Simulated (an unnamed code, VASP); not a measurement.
## Two plane-wave programs on Zr3Ag

Contents of INCAR:

```
PREC = Accurate
ENCUT = 520
EDIFF = 1E-8
ISMEAR = -1
SIGMA = 0.05
LREAL = False
LASPH = True
NELM = 60
ALGO = Normal
ISIF = 2
LWAVE = False
LCHARG = False
LEFG = True
NBANDS = 32
```

The input KPOINTS:

```
regular mesh
0
Gamma
  7 7 8
```

Contents of POSCAR:

```
Zr3Ag
1.0
    4.5660000000      0.0000000000      0.0000000000
    0.0000000000      4.5660000000      0.0000000000
    0.0000000000      0.0000000000      4.0258600000
Zr Ag
3 1
Direct
    0.5000000000      0.5000000000      0.0000000000
    0.0000000000      0.5000000000      0.5000000000
    0.5000000000      0.0000000000      0.5000000000
    0.0000000000      0.0000000000      0.0000000000
```

Input for the unnamed code:

```yaml
crystal:
  lattice:
    - [4.566, 0.0, 0.0]
    - [0.0, 4.566, 0.0]
    - [0.0, 0.0, 4.02586]
  atoms:
    - { symbol: Zr, position: [0.5, 0.5, 0.0] }
    - { symbol: Zr, position: [0.0, 0.5, 0.5] }
    - { symbol: Zr, position: [0.5, 0.0, 0.5] }
    - { symbol: Ag, position: [0.0, 0.0, 0.0] }
kpoints:
  mp_grid: { grid: [7, 7, 8] }
scf:
  occupations: { method: fermi_dirac, width: 0.05 }
hamiltonian:
  xc: lda
  pseudopotentials: { kind: paw }
output:
  forces: true
  stress: true
  eigenvalues: true
  efg: { contact_densities: true }
```

Change from the starting cell: zz strain of +1 %, PAW files.

Alike in both runs: task electric field gradients; functional LDA; k mesh 7 × 7 × 8; occupations fermi-dirac, width 0.05 eV; no spin polarisation.

|  | VASP | unnamed code |
| --- | --- | --- |
| version | VASP 6.6.1 | unnamed code |
| potentials or method | VASP PAW LDA potentials, release 64 (Zr_sv, Ag) | PAW with the unnamed code's default frozen-core files, scalar-relativistic |
| plane-wave cutoff (eV) | 520 | 420 |
| valence electrons in the cell | 47 | 55 |

|  | VASP | unnamed code | unnamed code less VASP |
| --- | --- | --- | --- |
| pressure (GPa) | -5.7 | -5.9 | -0.14 |
| traceless stress, the component that is largest in VASP (GPa) | 1.79 | 1.80 | +0.015 |
| size of Vzz on the site where it differs most (V/Å²) | 36.3 | 30.3 | -5.98 |

LDA's correlation is that of Perdew and Zunger in VASP and of Perdew and Wang (1992) in the unnamed code. VASP's potentials hold 47 valence electrons a cell and the unnamed code's 55, so a difference there can come from the potentials and not from the codes.

Run times:

|  | unnamed code | VASP |
| --- | --- | --- |
| wall time | 5 s | not given |
| run on | 1 thread | 1 core |
| processor | Intel Xeon 6975P-C (Granite Rapids) | Intel Xeon Platinum 8559C (Emerald Rapids) |
| launch command | `dft run input.yaml --threads 1 --pin off --max-ram 4096MiB --backend cpu --events-out ev --progress --plain --runs-dir out` | `mpirun -np 1 vasp_std > vasp.out` |

Each time is that of a single run on a shared host, so it is rough. A time includes anything else that the run computed. The unnamed code was a development build. These times show the scale of the cost.
